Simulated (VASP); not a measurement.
PbS2, 3 atoms in the cell. The structure is cubic, space group Fm-3m (No. 225). The conventional cell has a = 6.782 Å, b = 6.782 Å, c = 6.782 Å, α = 90.00°, β = 90.00°, γ = 90.00°. Pb (site symmetry m-3m) has 8 S at 2.94 Å within 3.9 Å. S (site symmetry -43m) has 4 Pb at 2.94 Å and 6 S at 3.39 Å within 3.9 Å. 

```yaml
Program: VASP 6.6.1
Task: single point
Functional: PBEsol
Potentials_or_basis: VASP PAW PBE potentials, release 64 (Pb_d, S)
Cutoff: 500 eV
k_mesh: 10 × 10 × 10
Occupations: gaussian, width 0.05 eV
Spin: no spin polarisation
Dipole_correction: no
Further_INCAR_settings: ALGO = Normal; EDIFF = 1e-06; NBANDS = 20
```

Potentials or basis: VASP PAW PBE potentials, release 64 (Pb_d, S).

Launch:

```console
$ cat potpaw_PBE.64/Pb_d/POTCAR potpaw_PBE.64/S/POTCAR > POTCAR
$ mpirun -np 1 vasp_std > vasp.out
```

Hardware: 1 thread of Intel Xeon 8259CL, on a shared host.

Q: Estimate the wall time of this run.

A: Run time: 110 s on 1 thread of Intel Xeon 8259CL (shared host), peak memory 0.24 GiB. Counts: scf iterations 13, k points 47.
